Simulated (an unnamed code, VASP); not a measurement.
# TePtS in VASP and in the unnamed code

File POSCAR:

```
TePtS
1.0
    3.7733890994      0.0000000000      0.0000000000
   -1.8866945497      3.2351723102      0.0000000000
    0.0000000000      0.0000000000     30.1057745008
Pt S Te
1 1 1
Direct
    0.0002160372      0.0004320743      0.3015766107
    0.3342626454      0.6685252909      0.3418158096
    0.6655213174      0.3310426348      0.2534454937
```

File INCAR.step1:

```
PREC     = Accurate       # precision mode
ENCUT    = 520            # plane-wave cutoff, eV
EDIFF    = 1E-5           # SCF threshold, eV
ISMEAR   = 0              # smearing method
SIGMA    = 0.01           # smearing width, eV
LREAL    = F              # projectors in reciprocal space
LASPH    = T              # aspherical terms in the spheres
NELM     = 100            # most SCF steps
ALGO     = Normal         # electronic algorithm
ISIF     = 2              # what is computed and relaxed
LWAVE    = T              # write WAVECAR
LCHARG   = F              # write CHGCAR
LDIPOL   = T            
IDIPOL   = 3            
DIPOL    = 0.5 0.5 0.299
NBANDS   = 18             # bands
GGA      = PE             # functional
```

The input INCAR.step2:

```
PREC     = Accurate       # precision mode
ENCUT    = 520            # plane-wave cutoff, eV
EDIFF    = 1E-6           # SCF threshold, eV
ISMEAR   = 0              # smearing method
SIGMA    = 0.01           # smearing width, eV
LREAL    = F              # projectors in reciprocal space
LASPH    = T              # aspherical terms in the spheres
NELM     = 100            # most SCF steps
ALGO     = Normal         # electronic algorithm
ISIF     = 2              # what is computed and relaxed
LWAVE    = F              # write WAVECAR
LCHARG   = F              # write CHGCAR
LDIPOL   = T            
IDIPOL   = 3            
DIPOL    = 0.5 0.5 0.299
GGA      = PE             # functional
LHFCALC  = T              # exact exchange
HFSCREEN = 0.2079         # screening, 1/A
PRECFOCK = Normal       
NBANDS   = 18             # bands
ISTART   = 1
```

KPOINTS

```
Automatic mesh
0
Gamma
  6 6 1
```

Input for the unnamed code:

```yaml
crystal:
  lattice:
    - [3.7733890994, 0.0, 0.0]
    - [-1.8866945497, 3.2351723102, 0.0]
    - [0.0, 0.0, 30.1057745008]
  atoms:
    - { symbol: Pt, position: [0.0002160372, 0.0004320743, 0.3015766107] }
    - { symbol: S, position: [0.3342626454, 0.6685252909, 0.3418158096] }
    - { symbol: Te, position: [0.6655213174, 0.3310426348, 0.2534454937] }
  periodic: [true, true, false]
kpoints:
  mp_grid: { grid: [6, 6, 1] }
  band_path:
    path:
      - [0.0, 0.0, 0.0]
      - [0.5, 0.0, 0.0]
      - [0.3333333333, 0.3333333333, 0.0]
      - [0.2, 0.0, 0.0]
    npoints: 1
hamiltonian:
  xc: hse06
scf:
  occupations: { method: fixed }
  n_extra_bands: 4
output:
  forces: true
  stress: true
  eigenvalues: true
```

Change from the starting cell: uniaxial_y strain -1.0%.

Alike in both runs: task single point; functional HSE06; k mesh 6 × 6 × 1; no spin polarisation.

|  | VASP | unnamed code |
| --- | --- | --- |
| version | VASP 6.6.1 | unnamed code |
| potentials or method | VASP PAW PBE potentials, release 64 (Pt, S, Te) | plane waves, PAW |
| plane-wave cutoff (eV) | 520 | 420 |
| occupations | gaussian, width 0.01 eV | fixed |
| valence electrons in the cell | 22 | 40 |

VASP gave:

```
gap on the k mesh at the Fermi level (eV) : 1.39
rms of the force components (eV/Å)        : 0.158
```

Task: Estimate the unnamed code's values.

Result: gap on the k mesh at the Fermi level (eV): 1.39; rms of the force components (eV/Å): 0.138.

Atom by atom the forces differ by 0.021 eV/Å (rms over components). VASP's potentials hold 22 valence electrons a cell and the unnamed code's 40, so a difference there can come from the potentials and not from the codes. The unnamed code's warnings: stress exchange threshold loose, stress scf threshold loose.

Spin-orbit coupling is off throughout.

Time and hardware:

- unnamed code: 243 s of wall time on 4 threads of an Arm Neoverse V2, started by `dft run input.yaml --threads 4 --pin off --max-ram 5529MiB --backend cpu --events-out ev --progress --plain --runs-dir out`.

Each time is that of a single run on a host shared with other jobs, which can slow it. A run may also have computed things that aren't shown. The unnamed code was a development build. These times show the scale of the cost.
